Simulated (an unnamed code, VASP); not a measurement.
One calculation of Ni3Ge, two programs

The input INCAR:

```
SYSTEM = Ni3Ge
  ALGO = Fast
  EDIFF = 1E-6
  ENCUT = 520
  GGA = PS
  ISIF = 2
  ISMEAR = 0
  LASPH = .TRUE.
  LCHARG = .FALSE.
  LREAL = .FALSE.
  LWAVE = .FALSE.
  NBANDS = 30
  NELM = 80
  PREC = Accurate
  SIGMA = 0.15
```

The input KPOINTS:

```
k-points
0
G
  14 14 14
  0 0 0
```

Contents of POSCAR:

```
Ni3Ge
1.0
    3.5249142772      0.0000000000      0.0000000000
    0.0000000000      3.5249142772      0.0000000000
    0.0000000000      0.0000000000      3.5249142772
Ni Ge
3 1
Direct
    0.5000000000      0.0000000000      0.5000000000
    0.0000000000      0.5000000000      0.5000000000
    0.5000000000      0.5000000000      0.0000000000
    0.0000000000      0.0000000000     -0.0709237106
```

Input for the unnamed code:

```yaml
crystal:
  lattice:
    - [3.5249142772, 0.0, 0.0]
    - [0.0, 3.5249142772, 0.0]
    - [0.0, 0.0, 3.5249142772]
  atoms:
    - { symbol: Ni, position: [0.5, 0.0, 0.5] }
    - { symbol: Ni, position: [0.0, 0.5, 0.5] }
    - { symbol: Ni, position: [0.5, 0.5, 0.0] }
    - { symbol: Ge, position: [0.0, 0.0, -0.0709237106] }
basis:
  ecutwfc: 420
kpoints:
  mp_grid: { grid: [14, 14, 14] }
hamiltonian:
  xc: pbesol
scf:
  occupations: { method: gaussian, width: 0.15 }
output:
  forces: true
  stress: true
  eigenvalues: true
```

Change from the starting cell: all Ge atoms moved -0.250 Å, as atom 4 along Cartesian [0 0 1].

Alike in both runs: task single point; functional PBEsol; k mesh 14 × 14 × 14; occupations gaussian, width 0.15 eV; no spin polarisation.

|  | VASP | unnamed code |
| --- | --- | --- |
| version | VASP 6.6.1 | unnamed code |
| potentials or method | VASP PAW PBE potentials, release 64 (Ni, Ge_d) | scalar-relativistic, plane waves, PAW |
| plane-wave cutoff (eV) | 520 | 420 |
| valence electrons in the cell | 44 | 68 |

```csv
,VASP,unnamed code,unnamed code less VASP
gap on the k mesh at the Fermi level (eV),none,none,-
pressure (GPa),4.1,3.7,-0.44
"traceless stress, the component that is largest in VASP (GPa)",0.50,0.52,+0.024
rms of the force components (eV/Å),0.704,0.696,-0.0079
```

VASP's potentials were made for PBE, not for PBEsol. Atom by atom the forces differ by 0.008 eV/Å (rms over components). A gap of «none» marks a metal or a gap that the smearing closes. VASP's potentials hold 44 valence electrons a cell and the unnamed code's 68, so a difference there can come from the potentials and not from the codes.

How long it took:

- unnamed code: 46 s of wall time on 1 thread of a virtual AMD Turin (Zen 5), started by `dft run input.yaml --threads 1 --pin off --max-ram 2560MiB --backend cpu --events-out ev --progress --plain --runs-dir out`.

Each time is that of a single run on a shared host, so it is rough. A run may also have computed things that aren't shown. The unnamed code was a development build. These times show the scale of the cost.
